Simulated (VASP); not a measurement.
**Rb2Zn: single point with PBE**

The system is Rb2Zn.

```
CELL_PARAMETERS angstrom
6.65425 0.00000 0.00000
-3.32713 5.76275 0.00000
0.00000 0.00000 4.18683
ATOMIC_POSITIONS crystal
Rb 0.33333 0.66667 0.50000
Rb 0.66667 0.33333 0.50000
Zn 0.00000 0.00000 0.00000
```

```json
{
  "Program": "VASP 6.6.1",
  "Task": "single point",
  "Functional": "PBE",
  "Potentials or basis": "VASP PAW PBE potentials, release 64 (Rb_sv, Zn)",
  "Cutoff": "500 eV",
  "k mesh": "6 × 6 × 6",
  "Occupations": "gaussian, width 0.1 eV",
  "Spin": "no spin polarisation"
}
```

```yaml
Pressure: 0.1 GPa
Band_gap_on_the_k_mesh: zero (bands 15 and 16 overlap by 1.45 eV)
```

Levels at points of the mesh, in eV from the Fermi level:
| k point | band 12 | band 13 | band 14 | band 15 | band 16 | band 17 | band 18 | band 19 |
| --- | --- | --- | --- | --- | --- | --- | --- | --- |
| (0.00, 0.00, 0.00) | -7.01 | -7.01 | -4.15 | 0.26 | 0.46 | 0.46 | 2.27 | 2.46 |
| (0.50, 0.00, 0.00) | -7.01 | -7.01 | -3.75 | -1.34 | 0.52 | 0.53 | 2.72 | 2.81 |
| (0.00, 0.00, 0.50) | -7.02 | -7.00 | -2.81 | -0.73 | 1.55 | 1.55 | 1.69 | 1.69 |
| (0.50, 0.00, 0.50) | -7.02 | -7.00 | -2.80 | 0.03 | 0.47 | 0.54 | 1.53 | 2.21 |

Run time: 2.3 min on 1 thread of Intel Xeon 8481C, with other jobs on the host, peak memory 0.3 GiB.
